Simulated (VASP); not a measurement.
# TePt (Pm-3m) in VASP: a series of runs

The runs below take TePt through single point, with PBE+U.

Program: VASP 6.6.1. These are calculated values, not measurements. Logs are shortened: lines on timing, memory, paths and dates and some standing lists are left out, and cuts for length are marked.

### Step 1. The cell of the first run

Symmetry: Pm-3m, No. 221, cubic system. The conventional cell has a = 3.559 Å, b = 3.559 Å, c = 3.559 Å, α = 90.00°, β = 90.00°, γ = 90.00°. Pt (site symmetry m-3m) has 8 Te at 3.08 Å and 6 Pt at 3.56 Å within 4.1 Å. Within 4.1 Å of Te (site symmetry m-3m) lie 8 Pt at 3.08 Å and 6 Te at 3.56 Å.

### Step 2. Single point, PBE+U, collinear spin

INCAR

```
PREC = Accurate
ENCUT = 500
EDIFF = 1E-6
ISMEAR = 0
SIGMA = 0.05
LREAL = F
LASPH = T
NELM = 200
ALGO = Normal
ISIF = 2
LWAVE = F
LCHARG = F
ISPIN = 2
MAGMOM = 0.5 0
LORBIT = 11
LMAXMIX = 4
LDAU = T
LDAUTYPE = 2
LDAUL = 2 -1
LDAUU = 6 0
LDAUJ = 0 0
LDAUPRINT = 1
GGA = PE
NBANDS = 19
GGA_COMPAT = F
```

KPOINTS

```
regular mesh
0
Gamma
  5 5 5
```

POSCAR

```
TePt
1.0
    3.5591902800      0.0000000000      0.0000000000
    0.0000000000      3.5591902800      0.0000000000
    0.0000000000      0.0000000000      3.5591902800
Pt Te
1 1
Direct
    0.0000000000      0.0000000000      0.0000000000
    0.5000000000      0.5000000000      0.5000000000
```

Potentials or basis: VASP PAW PBE potentials, release 64 (Pt, Te).

The run is started by

```sh
cat potpaw_PBE.64/Pt/POTCAR potpaw_PBE.64/Te/POTCAR > POTCAR
mpirun -np 1 vasp_std > vasp.out
```

OUTCAR:

```text
PREC = Accurate
   ENCUT = 500
   EDIFF = 1E-6
   ISMEAR = 0
   LREAL = F
   LASPH = T
   NELM = 200
   ISIF = 2
   ISPIN = 2
   LORBIT = 11
   GGA = PE

 ion  position               nearest neighbor table
   1  0.000  0.000  0.000-   2 3.08   2 3.08   2 3.08   2 3.08   2 3.08   2 3.08   2 3.08   2 3.08

   2  0.500  0.500  0.500-   1 3.08   1 3.08   1 3.08   1 3.08   1 3.08   1 3.08   1 3.08   1 3.08

  LATTYP: Found a simple cubic cell.
 ALAT       =     3.5591902800

  Lattice vectors:

 A1 = (   3.5591902800,   0.0000000000,   0.0000000000)
 A2 = (   0.0000000000,   3.5591902800,   0.0000000000)
 A3 = (   0.0000000000,   0.0000000000,   3.5591902800)

Analysis of symmetry for initial positions (statically):
=====================================================================
 Subroutine PRICEL returns:
 Original cell was already a primitive cell.

 Routine SETGRP: Setting up the symmetry group for a
 simple cubic supercell.

 Subroutine GETGRP returns: Found 48 space group operations
 (whereof 48 operations were pure point group operations)
 out of a pool of 48 trial point group operations.

The static configuration has the point symmetry O_h .

Analysis of symmetry for dynamics (positions and initial velocities):
=====================================================================
 Subroutine PRICEL returns:
 Original cell was already a primitive cell.

 Routine SETGRP: Setting up the symmetry group for a
 simple cubic supercell.

 Subroutine GETGRP returns: Found 48 space group operations
 (whereof 48 operations were pure point group operations)
 out of a pool of 48 trial point group operations.

The dynamic configuration has the point symmetry O_h .

Analysis of structural, dynamic, and magnetic symmetry:
=====================================================================
 Subroutine PRICEL returns:
 Original cell was already a primitive cell.

 Routine SETGRP: Setting up the symmetry group for a
 simple cubic supercell.

 Subroutine GETGRP returns: Found 48 space group operations
 (whereof 48 operations were pure point group operations)
 out of a pool of 48 trial point group operations.

The overall configuration has the point symmetry O_h .

 Subroutine INISYM returns: Found 48 space group operations
 (whereof 48 operations are pure point group operations),
 and found     1 'primitive' translations

----------------------------------------------------------------------------------------

                                     Primitive cell

  volume of cell :      45.0872

  direct lattice vectors                    reciprocal lattice vectors
     3.559190280  0.000000000  0.000000000     0.280962781  0.000000000  0.000000000
     0.000000000  3.559190280  0.000000000     0.000000000  0.280962781  0.000000000
     0.000000000  0.000000000  3.559190280     0.000000000  0.000000000  0.280962781

  length of vectors
     3.559190280  3.559190280  3.559190280     0.280962781  0.280962781  0.280962781

  position of ions in fractional coordinates (direct lattice)
     0.000000000  0.000000000  0.000000000
     0.500000000  0.500000000  0.500000000

  ion indices of the primitive-cell ions
   primitive index   ion index
                 1           1
                 2           2

----------------------------------------------------------------------------------------

 KPOINTS: regular mesh

Automatic generation of k-mesh.
 Grid dimensions read from file:
 generate k-points for:    5    5    5

 Generating k-lattice:
[... 57 lines left out ...]
   PSTRESS=    0.0 pullay stress
   NELECT =      16.0000    total number of electrons
   NUPDOWN=      -1.0000    fix difference up-down
   EMIN   =  10.00;   EMAX   =-10.00  energy-range for DOS
   EFERMI =   0.00;   METHOD = LEGACY
   ISMEAR =     0;   SIGMA  =   0.05  broadening in eV -4-tet -1-fermi 0-gaus
   EFERMI_NEDOS =   21; number of points for ismear=-14 and -15
   IALGO  =     38    algorithm
   IMIX   =      4    mixing-type and parameters
     AMIX     =   0.40;   BMIX     =  1.00
     AMIX_MAG =   1.60;   BMIX_MAG =  1.00
  volume/ion in A,a.u.               =      22.54       152.13
  Fermi-wavevector in a.u.,A,eV,Ry     =   1.159036  2.190261 18.277585  1.343365
  Thomas-Fermi vector in A             =   2.295633
   LORBIT       =     11    0 simple, 1 ext, 2 COOP (PROOUT), +10 PAW based schemes
 LDA+U is selected, type is set to LDAUTYPE =  2
   angular momentum for each species LDAUL =     2   -1
   U (eV)           for each species LDAUU =   6.0  0.0
   J (eV)           for each species LDAUJ =   0.0  0.0
   GGA     = PE    functional components
   LHFCALC =     F    Hartree Fock is set to
   AEXX    =    0.0000 exact exchange contribution
   IVDW    =     0    specifies the selected vdW correction
   LEPSILON=     F    determine dielectric tensor
   LRPA    =     F    only Hartree local field effects (RPA)
 spin polarized calculation
 Gauss-broadening in eV      SIGMA  =   0.05
  energy-cutoff  :      500.00
  volume of cell :       45.09
 maximum number of plane-waves:      1189
 NGX is ok and might be reduce to    28
   NGX = 13   NGY = 13   NGZ = 13

 number of electron      15.9999999 magnetization      -0.0085648

atom =   1  type =  1  l = 2

 onsite density matrix

spin component  1

  0.8759 -0.0000  0.0000  0.0000  0.0000
 -0.0000  0.8759  0.0000 -0.0000 -0.0000
  0.0000  0.0000  0.9297 -0.0000 -0.0000
  0.0000 -0.0000 -0.0000  0.8759 -0.0000
  0.0000 -0.0000 -0.0000 -0.0000  0.9297

spin component  2

  0.8486 -0.0000 -0.0000 -0.0000  0.0000
 -0.0000  0.8486  0.0000  0.0000 -0.0000
 -0.0000  0.0000  0.9279 -0.0000  0.0000
 -0.0000  0.0000 -0.0000  0.8486 -0.0000
  0.0000 -0.0000  0.0000 -0.0000  0.9279

 occupancies and eigenvectors

  o =  0.8486  v =  0.0000  0.0000  0.0000  0.0000  0.0000  1.0000  0.0000  0.0000  0.0000  0.0000      0.0000  0.0000  0.0000  0.0000  0.0000  0.0000  0.0000  0.0000  0.0000  0.0000
  o =  0.8486  v =  0.0000  0.0000  0.0000  0.0000  0.0000  0.0000 -0.7003  0.0000 -0.7138  0.0000      0.0000  0.0000  0.0000  0.0000  0.0000  0.0000  0.0000  0.0000  0.0000  0.0000
  o =  0.8486  v =  0.0000  0.0000  0.0000  0.0000  0.0000  0.0000  0.7138  0.0000 -0.7003  0.0000      0.0000  0.0000  0.0000  0.0000  0.0000  0.0000  0.0000  0.0000  0.0000  0.0000
  o =  0.8759  v =  1.0000  0.0000  0.0000  0.0000  0.0000  0.0000  0.0000  0.0000  0.0000  0.0000      0.0000  0.0000  0.0000  0.0000  0.0000  0.0000  0.0000  0.0000  0.0000  0.0000
  o =  0.8759  v =  0.0000 -0.3894  0.0000  0.9211  0.0000  0.0000  0.0000  0.0000  0.0000  0.0000      0.0000  0.0000  0.0000  0.0000  0.0000  0.0000  0.0000  0.0000  0.0000  0.0000
  o =  0.8759  v =  0.0000  0.9211 -0.0000  0.3894 -0.0000  0.0000  0.0000  0.0000  0.0000  0.0000      0.0000  0.0000  0.0000  0.0000  0.0000  0.0000  0.0000  0.0000  0.0000  0.0000
  o =  0.9279  v =  0.0000  0.0000  0.0000  0.0000  0.0000  0.0000  0.0000  0.4847 -0.0000 -0.8747      0.0000  0.0000  0.0000  0.0000  0.0000  0.0000  0.0000  0.0000  0.0000  0.0000
  o =  0.9279  v =  0.0000  0.0000  0.0000  0.0000  0.0000  0.0000  0.0000 -0.8747 -0.0000 -0.4847      0.0000  0.0000  0.0000  0.0000  0.0000  0.0000  0.0000  0.0000  0.0000  0.0000
  o =  0.9297  v =  0.0000 -0.0000  0.3419  0.0000 -0.9397  0.0000  0.0000  0.0000  0.0000  0.0000      0.0000  0.0000  0.0000  0.0000  0.0000  0.0000  0.0000  0.0000  0.0000  0.0000
  o =  0.9297  v =  0.0000  0.0000  0.9397 -0.0000  0.3419  0.0000  0.0000  0.0000  0.0000  0.0000      0.0000  0.0000  0.0000  0.0000  0.0000  0.0000  0.0000  0.0000  0.0000  0.0000

 number of electron      16.0000000 magnetization       0.1450684

 Free energy of the ion-electron system (eV)
  ---------------------------------------------------
  ext. energy  EPLUGINS =         0.00000000
  ---------------------------------------------------
  free energy    TOTEN  =        -5.01276237 eV

  energy without entropy =       -5.01049333  energy(sigma->0) =       -5.01162785

 E-fermi :   8.4082     XC(G=0): -11.0908

 val. band max:        8.3182887462   @ k =   0.4000   0.4000   0.4000
 cond. band min:       8.4221960954   @ k =   0.2000   0.0000   0.0000
 fundamental gap:      0.1039073492
 Fermi energy:         8.4081849551

 spin component 1

 k-point     1 :       0.0000    0.0000    0.0000
  band No.  band energies     occupation
      1      -5.0451      1.00000
      2       3.7961      1.00000
      3       3.7961      1.00000
      4       5.3844      1.00000
      5       5.3844      1.00000
      6       5.3844      1.00000
[... 196 lines left out ...]
      5       5.5035      1.00000
      6       5.5035      1.00000
[... 11 lines left out ...]
     18      26.8507      0.00000
     19      27.5931      0.00000
 Fermi energy:         8.4081849551

 spin component 2

 k-point     1 :       0.0000    0.0000    0.0000
  band No.  band energies     occupation
      1      -5.0033      1.00000
      2       3.8347      1.00000
      3       3.8347      1.00000
      4       5.6069      1.00000
      5       5.6069      1.00000
      6       5.6069      1.00000
[... 197 lines left out ...]
      6       5.5483      1.00000
[... 11 lines left out ...]
     18      26.8777      0.00000
     19      27.6389      0.00000

------------------------ aborting loop because EDIFF is reached ----------------------------------------

  FORCE on cell =-STRESS in cart. coord.  units (eV):
  Direction    XX          YY          ZZ          XY          YZ          ZX
  --------------------------------------------------------------------------------------
  -------------------------------------------------------------------------------------
  Total       -3.2492569     -3.2492569     -3.2492569      0.0000000      0.0000000     -0.0000000
  in kB     -115.4625164   -115.4625164   -115.4625164      0.0000000      0.0000000     -0.0000000
  external PRESSURE =    -115.4625164 kB  Pullay stress =       0.0000000 kB

 VOLUME and BASIS-vectors are now :
 -----------------------------------------------------------------------------
  energy-cutoff  :      500.00
  volume of cell :       45.09
      direct lattice vectors                 reciprocal lattice vectors
     3.559190280  0.000000000  0.000000000     0.280962781  0.000000000  0.000000000
     0.000000000  3.559190280  0.000000000     0.000000000  0.280962781  0.000000000
     0.000000000  0.000000000  3.559190280     0.000000000  0.000000000  0.280962781

 POSITION                                       TOTAL-FORCE (eV/Angst)
 -----------------------------------------------------------------------------------
      0.00000      0.00000      0.00000         0.000000      0.000000      0.000000
      1.77960      1.77960      1.77960         0.000000      0.000000      0.000000
 -----------------------------------------------------------------------------------
    total drift:                               -0.000000      0.000000     -0.000000

  FREE ENERGIE OF THE ION-ELECTRON SYSTEM (eV)
  ---------------------------------------------------
  free  energy   TOTEN  =        -5.0127623724 eV

  energy  without entropy=       -5.0104933319  energy(sigma->0) =       -5.01162785

 total charge

# of ion       s       p       d       tot
------------------------------------------
    1        0.397   0.247   8.823   9.467
    2        1.462   1.632   0.059   3.153
--------------------------------------------------
tot          1.859   1.878   8.883  12.620

 magnetization (x)

# of ion       s       p       d       tot
------------------------------------------
    1       -0.002   0.006   0.085   0.089
    2        0.000   0.036   0.001   0.037
--------------------------------------------------
tot         -0.001   0.042   0.086   0.127
```

It took 15 s on 1 thread of AMD EPYC 9R45 (Zen 5), shared host; peak memory 0.14 GiB.

What came out:

| Property | Result |
| --- | --- |
| Free energy | -5.0128 eV |
| Pressure | -11.5 GPa |
| Net moment | 0.15 μB per cell |
| Site moments | Pt +0.09; Te +0.04 μB |
| Valence electrons inside the program's atomic spheres | Pt 9.47; Te 3.15 |

Levels at points of the mesh, in eV from the Fermi level:
Spin up:
| k point | band 6 | band 7 | band 8 | band 9 | band 10 | band 11 |
| --- | --- | --- | --- | --- | --- | --- |
| (0.00, 0.00, 0.00) | -3.02 | -0.96 | -0.96 | -0.96 | 0.58 | 6.58 |
Spin down:
```csv
k point,band 5,band 6,band 7,band 8,band 9,band 10,band 11,band 12
"(0.00, 0.00, 0.00)",-2.80,-2.80,-0.92,-0.92,-0.92,0.60,6.63,6.63
```

Eigenvalues of the final occupation matrices:
```csv
site,spin,trace,eigenvalues
site 1 d,1,4.49,0.88 0.88 0.88 0.93 0.93
site 1 d,2,4.40,0.85 0.85 0.85 0.93 0.93
```

Caveat: the cell stands under tension; spin-orbit coupling is left out, which moves the levels of the heavy elements; the U is typed as a test and isn't derived for this compound.

(Part 1 of 2 ends here.)
